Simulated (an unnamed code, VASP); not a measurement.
## Two plane-wave programs on ZrTaN

```xyz
6
Lattice="3.9112 0.0000 0.0000 0.0000 3.9112 0.0000 0.0000 0.0000 6.3029" Properties=species:S:1:pos:R:3 pbc="T T T"
Zr    0.0000    0.0000    4.7272
Zr    0.0000    0.0000    1.5757
Ta    1.9556    1.9556    0.0000
Ta    1.9556    1.9556    3.1514
N     1.9556    0.0000    3.1514
N     0.0000    1.9556    0.0000
```

Change from the starting cell: species swapped into the HoCoC type (P4_2/mmc, No. 131).

Alike in both runs: functional PBE; k mesh 10 × 10 × 6; occupations gaussian, width 0.1 eV; no spin polarisation.

The unnamed code relaxed the structure, and its values are those at the end. VASP's run is a single point on that final structure, the one shown.

|  | VASP | unnamed code |
| --- | --- | --- |
| version | VASP 6.6.1 | unnamed code |
| potentials or method | VASP PAW PBE potentials, release 64 (Zr_sv, Ta_pv, N) | scalar-relativistic, plane waves, PAW |
| plane-wave cutoff (eV) | 520 | 420 |
| valence electrons in the cell | 56 | 60 |

```csv
,VASP,unnamed code,unnamed code less VASP
gap on the k mesh at the Fermi level (eV),none,none,-
pressure (GPa),0.3,0.0,-0.28
```

A gap of «none» marks a metal or a gap that the smearing closes. The functional is the same, so the differences come from potentials, cutoffs and numerics. VASP's potentials hold 56 valence electrons a cell and the unnamed code's 60, so a difference there can come from the potentials and not from the codes.

Neither program's run includes spin-orbit coupling.

How long it took:

- unnamed code: 112 s of wall time on 1 thread of an Arm Neoverse V1, started by `dft run input.yaml --threads 1 --pin off --max-ram 2560MiB --backend cpu --events-out ev --progress --plain --runs-dir out`.

Each time is that of a single run on a host shared with other jobs, which can slow it. The unnamed code's time covers its whole relaxation, of 5 steps. The unnamed code was a development build. These times show the scale of the cost.
